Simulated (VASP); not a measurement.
# ZrPbI6 (P4/mmm) in VASP: single point with r2SCAN+rVV10

Aim: the single point of ZrPbI6 with r2SCAN+rVV10.

Everything below comes from runs of VASP 6.6.1. Logs are shortened: lines on timing, memory, paths and dates and some standing lists are left out, and cuts for length are marked.

### 1 The cell of the first run

It takes space group P4/mmm (No. 123, tetragonal). Conventional cell: a = 5.153 Å, b = 5.153 Å, c = 10.178 Å, α = 90.00°, β = 90.00°, γ = 90.00°. Within 4.4 Å of Zr (site symmetry 4/mmm) lie 12 I at 3.36 to 3.64 Å. Pb (site symmetry 4/mmm) has 12 I at 3.64 to 3.91 Å within 4.8 Å. I (site symmetry 4/mmm) has 8 I at 3.36 Å and 4 Zr at 3.64 Å within 4.4 Å. Within 4.8 Å of I (site symmetry 4/mmm) lie 4 Pb at 3.64 Å and 8 I at 3.91 Å. Within 4.4 Å of I (site symmetry 2mm) lie 2 Zr at 3.36 Å and 9 I at 3.36 to 4.31 Å and 2 Pb at 3.91 Å.

### 2 Single point, r2SCAN+rVV10

File POSCAR:

```
ZrPbI6
1.0
    5.1530960717      0.0000000000      0.0000000000
    0.0000000000      5.1530960717      0.0000000000
    0.0000000000      0.0000000000     10.1778518141
Zr Pb I
1 1 6
Direct
    0.0000000000      0.0000000000      0.0000000000
    0.0000000000      0.0000000000      0.5000000000
    0.5000000000      0.5000000000      0.0000000000
    0.5000000000      0.5000000000      0.5000000000
    0.5000000000      0.0000000000      0.2115067916
    0.5000000000      0.0000000000      0.7884932084
    0.0000000000      0.5000000000      0.2115067916
    0.0000000000      0.5000000000      0.7884932084
```

File INCAR.step1:

```
SYSTEM = ZrPbI6
PREC = Accurate ; ENCUT = 520
ISMEAR = -1 ; SIGMA = 0.03
LREAL = .FALSE. ; LASPH = .TRUE.
NELM = 60 ; NBANDS = 44
GGA = PE ; ALGO = Normal
EDIFF = 1E-4 ; LWAVE = .TRUE.
LCHARG = .FALSE.
```

File INCAR.step2:

```
SYSTEM = ZrPbI6
PREC = Accurate ; ENCUT = 520
EDIFF = 1E-7 ; ISMEAR = -1
SIGMA = 0.03 ; LREAL = .FALSE.
LASPH = .TRUE. ; NELM = 60
ALGO = Normal ; ISIF = 2
LWAVE = .FALSE. ; LCHARG = .FALSE.
METAGGA = R2SCAN ; LMIXTAU = .TRUE.
LUSE_VDW = .TRUE. ; IVDW_NL = 2
BPARAM = 11.95 ; CPARAM = 0.0093
NBANDS = 44 ; ISTART = 1
```

File KPOINTS:

```
regular mesh
0
G
  6 6 4
  0 0 0
```

Potentials or basis: VASP PAW PBE potentials, release 64 (Zr_sv, Pb_d, I).

Command:

```sh
cat potpaw_PBE.64/Zr_sv/POTCAR potpaw_PBE.64/Pb_d/POTCAR potpaw_PBE.64/I/POTCAR > POTCAR
cp INCAR.step1 INCAR
mpirun -np 1 vasp_std > vasp.out
cp INCAR.step2 INCAR
mpirun -np 1 vasp_std > vasp.out
```

OUTCAR:

```text
SYSTEM = ZrPbI6
   PREC = Accurate
   ENCUT = 520
   EDIFF = 1E-7
   ISMEAR = -1
   LREAL = .FALSE.
   LASPH = .TRUE.
   NELM = 60
   ISIF = 2
   METAGGA = R2SCAN
   IVDW_NL = 2
   BPARAM = 11.95
   ISTART = 1

 ion  position               nearest neighbor table
   1  0.000  0.000  0.000-   5 3.36   6 3.36   7 3.36   8 3.36   7 3.36   8 3.36   5 3.36   6 3.36
                             3 3.64   3 3.64   3 3.64   3 3.64
   2  0.000  0.000  0.500-   4 3.64   4 3.64   4 3.64   4 3.64
   3  0.500  0.500  0.000-   5 3.36   6 3.36   7 3.36   8 3.36   5 3.36   6 3.36   7 3.36   8 3.36
                             1 3.64   1 3.64   1 3.64   1 3.64
   4  0.500  0.500  0.500-   2 3.64   2 3.64   2 3.64   2 3.64
   5  0.500  0.000  0.212-   1 3.36   3 3.36   3 3.36   1 3.36
   6  0.500  0.000  0.788-   1 3.36   3 3.36   3 3.36   1 3.36
   7  0.000  0.500  0.212-   1 3.36   3 3.36   1 3.36   3 3.36
   8  0.000  0.500  0.788-   1 3.36   3 3.36   1 3.36   3 3.36

  LATTYP: Found a simple tetragonal cell.
 ALAT       =     5.1530960717
 C/A-ratio  =     1.9750945204

  Lattice vectors:

 A1 = (   5.1530960717,   0.0000000000,   0.0000000000)
 A2 = (   0.0000000000,   5.1530960717,   0.0000000000)
 A3 = (   0.0000000000,   0.0000000000,  10.1778518141)

Analysis of symmetry for initial positions (statically):
=====================================================================
 Subroutine PRICEL returns:
 Original cell was already a primitive cell.

 Routine SETGRP: Setting up the symmetry group for a
 simple tetragonal supercell.

 Subroutine GETGRP returns: Found 16 space group operations
 (whereof 16 operations were pure point group operations)
 out of a pool of 16 trial point group operations.

The static configuration has the point symmetry D_4h.

Analysis of symmetry for dynamics (positions and initial velocities):
=====================================================================
 Subroutine PRICEL returns:
 Original cell was already a primitive cell.

 Routine SETGRP: Setting up the symmetry group for a
 simple tetragonal supercell.

 Subroutine GETGRP returns: Found 16 space group operations
 (whereof 16 operations were pure point group operations)
 out of a pool of 16 trial point group operations.

The dynamic configuration has the point symmetry D_4h.

 Subroutine INISYM returns: Found 16 space group operations
 (whereof 16 operations are pure point group operations),
 and found     1 'primitive' translations

----------------------------------------------------------------------------------------

                                     Primitive cell

  volume of cell :     270.2667

  direct lattice vectors                    reciprocal lattice vectors
     5.153096072  0.000000000  0.000000000     0.194058094  0.000000000  0.000000000
     0.000000000  5.153096072  0.000000000     0.000000000  0.194058094  0.000000000
     0.000000000  0.000000000 10.177851814     0.000000000  0.000000000  0.098252560

  length of vectors
     5.153096072  5.153096072 10.177851814     0.194058094  0.194058094  0.098252560

  position of ions in fractional coordinates (direct lattice)
     0.000000000  0.000000000  0.000000000
     0.000000000  0.000000000  0.500000000
     0.500000000  0.500000000  0.000000000
     0.500000000  0.500000000  0.500000000
     0.500000000  0.000000000  0.211506792
     0.500000000  0.000000000  0.788493208
     0.000000000  0.500000000  0.211506792
     0.000000000  0.500000000  0.788493208

  ion indices of the primitive-cell ions
   primitive index   ion index
                 1           1
                 2           2
                 3           3
                 4           4
                 5           5
                 6           6
                 7           7
                 8           8

----------------------------------------------------------------------------------------

 KPOINTS: regular mesh

Automatic generation of k-mesh.
 Grid dimensions read from file:
 generate k-points for:    6    6    4

 Generating k-lattice:

  Cartesian coordinates                     Fractional coordinates (reciprocal lattice)
     0.032343016  0.000000000  0.000000000     0.166666667  0.000000000  0.000000000
     0.000000000  0.032343016  0.000000000     0.000000000  0.166666667  0.000000000
     0.000000000  0.000000000  0.024563140     0.000000000  0.000000000  0.250000000

  Length of vectors
     0.032343016  0.032343016  0.024563140

  Shift w.r.t. Gamma in fractional coordinates (k-lattice)
     0.000000000  0.000000000  0.000000000

 Subroutine IBZKPT returns following result:
 ===========================================

 Found     30 irreducible k-points:

 Following reciprocal coordinates:
            Coordinates               Weight
  0.000000  0.000000  0.000000      1.000000
  0.166667  0.000000  0.000000      4.000000
  0.333333  0.000000  0.000000      4.000000
  0.500000  0.000000  0.000000      2.000000
  0.166667  0.166667  0.000000      4.000000
  0.333333  0.166667  0.000000      8.000000
[... 16 lines left out ...]
  0.333333  0.000000  0.500000      4.000000
  0.500000  0.000000  0.500000      2.000000
 [... further k-points ...]
   k-points           NKPTS =     30   k-points in BZ     NKDIM =     30   number of bands    NBANDS=     44
   number of dos      NEDOS =    301   number of ions     NIONS =      8
   total plane-waves  NPLWV = 128000
   dimension x,y,z NGX =    40 NGY =   40 NGZ =   80
   dimension x,y,z NGXF=    80 NGYF=   80 NGZF=  160
   ions per type =               1   1   6
   NGX,Y,Z   is equivalent  to a cutoff of  12.90, 12.90, 13.07 a.u.
   NGXF,Y,Z  is equivalent  to a cutoff of  25.81, 25.81, 26.13 a.u.
 SYSTEM =  ZrPbI6
   PREC   = accura    normal or accurate (medium, high low for compatibility)
   ISTART =      1    job   : 0-new  1-cont  2-samecut
   ICHARG =      0    charge: 1-file 2-atom 10-const
   ISPIN  =      1    spin polarized calculation?
   LNONCOLLINEAR =      F non collinear calculations
   LSORBIT =      F    spin-orbit coupling
   LASPH  =      T    aspherical Exc in radial PAW
   ENCUT  =  520.0 eV  38.22 Ry    6.18 a.u.   9.58  9.58 18.92*2*pi/ulx,y,z
   NELM   =     60;   NELMIN=  2; NELMDL=  0     # of ELM steps
   EDIFF  = 0.1E-06   stopping-criterion for ELM
   LREAL  =      F    real-space projection
   EDIFFG = 0.1E-05   stopping-criterion for IOM
   NSW    =      0    number of steps for IOM
   IBRION =     -1    ionic relax: 0-MD 1-quasi-New 2-CG
   NFREE  =      0    steps in history (QN), initial steepest desc. (CG)
   ISIF   =      2    stress and relaxation
   ISYM   =      2    0-nonsym 1-usesym 2-fastsym
   POTIM  = 0.5000    time-step for ionic-motion
   TEBEG  =    0.0;   TEEND  =   0.0 temperature during run
   PSTRESS=    0.0 pullay stress
   NELECT =      68.0000    total number of electrons
   NUPDOWN=      -1.0000    fix difference up-down
   EMIN   =  10.00;   EMAX   =-10.00  energy-range for DOS
   EFERMI =   0.00;   METHOD = LEGACY
   ISMEAR =    -1;   SIGMA  =   0.03  broadening in eV -4-tet -1-fermi 0-gaus
   EFERMI_NEDOS =   21; number of points for ismear=-14 and -15
   IALGO  =     38    algorithm
   IMIX   =      4    mixing-type and parameters
     AMIX     =   0.40;   BMIX     =  1.00
     AMIX_MAG =   1.60;   BMIX_MAG =  1.00
  volume/ion in A,a.u.               =      33.78       227.98
  Fermi-wavevector in a.u.,A,eV,Ry     =   1.033507  1.953046 14.532894  1.068138
  Thomas-Fermi vector in A             =   2.167757
   LORBIT       =      0    0 simple, 1 ext, 2 COOP (PROOUT), +10 PAW based schemes
   METAGGA = R2SCAN    functional components
   LHFCALC =     F    Hartree Fock is set to
   AEXX    =    0.0000 exact exchange contribution
   IVDW_NL    =     2    kernel type
   BPARAM     =11.9500
   IVDW    =     0    specifies the selected vdW correction
   LEPSILON=     F    determine dielectric tensor
   LRPA    =     F    only Hartree local field effects (RPA)
 non-spin polarized calculation
  energy-cutoff  :      520.00
  volume of cell :      270.27
 maximum number of plane-waves:      7345
 NGX is ok and might be reduce to    40

 number of electron      67.9999996 magnetization

 Free energy of the ion-electron system (eV)
  ---------------------------------------------------
  ext. energy  EPLUGINS =         0.00000000
  ---------------------------------------------------
  free energy    TOTEN  =      -224.60221216 eV

  energy without entropy =     -224.58018137  energy(sigma->0) =     -224.59119676

 E-fermi :   5.8005     XC(G=0):  -9.7028

 val. band max:        5.7840053570   @ k =   0.3333   0.3333   0.5000
 cond. band min:       5.8144061492   @ k =   0.5000   0.5000   0.2500
 fundamental gap:      0.0304007922
 Fermi energy:         5.8005376327

 k-point     1 :       0.0000    0.0000    0.0000
  band No.  band energies     occupation
      1     -47.1469      2.00000
      2     -24.3602      2.00000
      3     -24.3516      2.00000
      4     -24.3516      2.00000
      5     -13.4632      2.00000
      6     -13.4542      2.00000
[... 36 lines left out ...]
     43       8.2037      0.00000
     44      10.4066      0.00000

 k-point     2 :       0.1667    0.0000    0.0000
  band No.  band energies     occupation
      1     -47.1469      2.00000
      2     -24.3601      2.00000
      3     -24.3523      2.00000
      4     -24.3515      2.00000
      5     -13.4627      2.00000
      6     -13.4546      2.00000
[... 36 lines left out ...]
     43       8.7345      0.00000
     44      10.5958      0.00000

 k-point     3 :       0.3333    0.0000    0.0000
  band No.  band energies     occupation
      1     -47.1468      2.00000
      2     -24.3598      2.00000
      3     -24.3538      2.00000
      4     -24.3514      2.00000
      5     -13.4616      2.00000
      6     -13.4555      2.00000
[... 36 lines left out ...]
     43       9.2451      0.00000
     44      11.0488      0.00000

 k-point     4 :       0.5000    0.0000    0.0000
  band No.  band energies     occupation
      1     -47.1468      2.00000
      2     -24.3596      2.00000
      3     -24.3546      2.00000
      4     -24.3513      2.00000
      5     -13.4611      2.00000
      6     -13.4559      2.00000
[... 882 lines left out ...]
     43       9.1005      0.00000
     44      10.2147      0.00000

 k-point    23 :       0.3333    0.0000    0.5000
  band No.  band energies     occupation
      1     -47.1468      2.00000
      2     -24.3598      2.00000
      3     -24.3538      2.00000
      4     -24.3514      2.00000
      5     -13.4616      2.00000
      6     -13.4555      2.00000
[... 36 lines left out ...]
     43       9.1006      0.00000
     44      10.6269      0.00000

 k-point    24 :       0.5000    0.0000    0.5000
  band No.  band energies     occupation
      1     -47.1468      2.00000
      2     -24.3596      2.00000
      3     -24.3546      2.00000
      4     -24.3513      2.00000
      5     -13.4611      2.00000
      6     -13.4560      2.00000
[... 36 lines left out ...]
     43       9.4638      0.00000
     44      10.2044      0.00000

 [... further k-points ...]

------------------------ aborting loop because EDIFF is reached ----------------------------------------

  FORCE on cell =-STRESS in cart. coord.  units (eV):
  Direction    XX          YY          ZZ          XY          YZ          ZX
  --------------------------------------------------------------------------------------
  -------------------------------------------------------------------------------------
  Total        0.3715505      0.3715505      0.2565283      0.0000000      0.0000000      0.0000000
  in kB        2.2026010      2.2026010      1.5207341      0.0000000      0.0000000      0.0000000
  external PRESSURE =       1.9753120 kB  Pullay stress =       0.0000000 kB

 VOLUME and BASIS-vectors are now :
 -----------------------------------------------------------------------------
  energy-cutoff  :      520.00
  volume of cell :      270.27
      direct lattice vectors                 reciprocal lattice vectors
     5.153096072  0.000000000  0.000000000     0.194058094  0.000000000  0.000000000
     0.000000000  5.153096072  0.000000000     0.000000000  0.194058094  0.000000000
     0.000000000  0.000000000 10.177851814     0.000000000  0.000000000  0.098252560

 POSITION                                       TOTAL-FORCE (eV/Angst)
 -----------------------------------------------------------------------------------
      0.00000      0.00000      0.00000        -0.000000      0.000000      0.000000
      0.00000      0.00000      5.08893        -0.000000      0.000000      0.000000
      2.57655      2.57655      0.00000        -0.000000      0.000000      0.000000
      2.57655      2.57655      5.08893        -0.000000      0.000000      0.000000
      2.57655      0.00000      2.15268        -0.000000      0.000000     -0.037650
      2.57655      0.00000      8.02517         0.000000     -0.000000      0.037650
      0.00000      2.57655      2.15268         0.000000      0.000000     -0.037650
      0.00000      2.57655      8.02517        -0.000000      0.000000      0.037650
 -----------------------------------------------------------------------------------
    total drift:                                0.000000      0.000000     -0.000000

  FREE ENERGIE OF THE ION-ELECTRON SYSTEM (eV)
  ---------------------------------------------------
  free  energy   TOTEN  =      -224.6022121580 eV

  energy  without entropy=     -224.5801813679  energy(sigma->0) =     -224.59119676
```

It took 31 min on 1 thread of Intel Xeon 8259CL, shared host; peak memory 1.1 GiB.

Results:

```yaml
Free_energy: -224.6022 eV
Pressure: 0.2 GPa
Largest_force: 0.038 eV/Å
Band_gap_on_the_k_mesh: zero (bands 34 and 35 overlap by 0.35 eV)
```

Forces in eV/Å, atoms in the order of the input:
```
Zr   0.000  0.000  0.000
Pb   0.000  0.000  0.000
I    0.000  0.000  0.000
I    0.000  0.000  0.000
I    0.000  0.000 -0.038
I    0.000  0.000  0.038
I    0.000  0.000 -0.038
I    0.000  0.000  0.038
```

Levels at points of the mesh, in eV from the Fermi level:
| k point | band 30 | band 31 | band 32 | band 33 | band 34 | band 35 | band 36 | band 37 | band 38 | band 39 |
| --- | --- | --- | --- | --- | --- | --- | --- | --- | --- | --- |
| (0.00, 0.00, 0.00) | -1.24 | -1.24 | -0.61 | -0.24 | -0.24 | -0.16 | -0.11 | 0.70 | 1.20 | 1.22 |
| (0.50, 0.00, 0.00) | -2.14 | -1.24 | -0.83 | -0.60 | 0.03 | 0.25 | 0.30 | 0.93 | 1.10 | 1.18 |
| (0.50, 0.50, 0.00) | -0.32 | -0.30 | -0.30 | -0.15 | 0.04 | 0.28 | 0.35 | 0.40 | 1.00 | 1.00 |
| (0.00, 0.00, 0.50) | -1.19 | -1.19 | -1.14 | -0.38 | -0.38 | -0.17 | -0.16 | 0.29 | 0.99 | 0.99 |
| (0.50, 0.00, 0.50) | -1.67 | -1.19 | -1.19 | -0.87 | -0.14 | -0.06 | 0.02 | 0.12 | 1.07 | 1.29 |
| (0.50, 0.50, 0.50) | -0.68 | -0.65 | -0.40 | -0.31 | -0.28 | -0.16 | 0.33 | 0.42 | 1.07 | 1.07 |

Caveat: the PAW data sets were made with another functional, which shifts forces and pressure a little; spin-orbit coupling is left out, which moves the levels of the heavy elements.

The gap in the log of VASP goes by the Fermi energy; the results here count the filled bands.